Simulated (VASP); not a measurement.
Input of a VASP 6.6.1 run:

POSCAR

```
BaSiGeH
1.0
    2.0326824527      3.5207092837      0.0000000000
   -2.0326824527      3.5207092837      0.0000000000
    0.0000000000      0.0000000000      4.5081383993
Ba Si Ge H
1 1 1 1
Direct
    0.0000000000      0.0000000000      0.0122824200
    0.6666666667      0.6666666667      0.5193858857
    0.3333333333      0.3333333333      0.4690150392
    0.6666666667      0.6666666667      0.8642166552
```

The input INCAR.step1:

```
SYSTEM = BaSiGeH
PREC = Accurate ; ENCUT = 550
ISMEAR = 1 ; SIGMA = 0.1823
LREAL = .FALSE. ; LASPH = .TRUE.
NELM = 120 ; NBANDS = 22
GGA = PE ; ALGO = Normal
EDIFF = 1E-5 ; LWAVE = .TRUE.
LCHARG = .FALSE. ; GGA_COMPAT = .FALSE.
```

Contents of INCAR.step2:

```
SYSTEM = BaSiGeH
PREC = Accurate ; ENCUT = 550
EDIFF = 1E-6 ; ISMEAR = 1
SIGMA = 0.1823 ; LREAL = .FALSE.
LASPH = .TRUE. ; NELM = 120
ALGO = Normal ; ISIF = 2
LWAVE = .FALSE. ; LCHARG = .FALSE.
METAGGA = R2SCAN ; LMIXTAU = .TRUE.
NBANDS = 22 ; ISTART = 1
GGA_COMPAT = .FALSE.
```

The input KPOINTS:

```
Automatic mesh
0
G
  8 8 6
  0 0 0
```

Potentials or basis: VASP PAW PBE potentials, release 64 (Ba_sv, Si, Ge_d, H).

Launch:

```console
$ cat potpaw_PBE.64/Ba_sv/POTCAR potpaw_PBE.64/Si/POTCAR potpaw_PBE.64/Ge_d/POTCAR potpaw_PBE.64/H/POTCAR > POTCAR
$ cp INCAR.step1 INCAR
$ mpirun -np 1 vasp_std > vasp.out
$ cp INCAR.step2 INCAR
$ mpirun -np 1 vasp_std > vasp.out
```

Problem. What does it give for the largest force?

Solution. 0.069 eV/Å.

Problem. Estimate the pressure.

Solution. 21.5 GPa.

Problem. Predict the band gap on the k mesh.

Solution. Zero (an odd number of electrons rules out a gap without spin polarisation).

Forces in eV/Å, atoms in the order of the input:
```
Ba   0.000  0.000 -0.046
Si   0.000  0.000  0.054
Ge   0.000  0.000  0.061
H    0.000  0.000 -0.069
```

Caveat: the cell stands under pressure; the PAW data sets were made with another functional, which shifts forces and pressure a little; spin-orbit coupling is left out, which moves the levels of the heavy elements; an odd number of electrons without spin polarisation forces a metal; a magnetic or distorted state may lie lower.

The r2SCAN single point behind this (4 atoms in its input) took 5 min (wall time) on one MPI rank of Intel Xeon Platinum 8259CL (Skylake/Cascade Lake). The host was shared with other jobs.
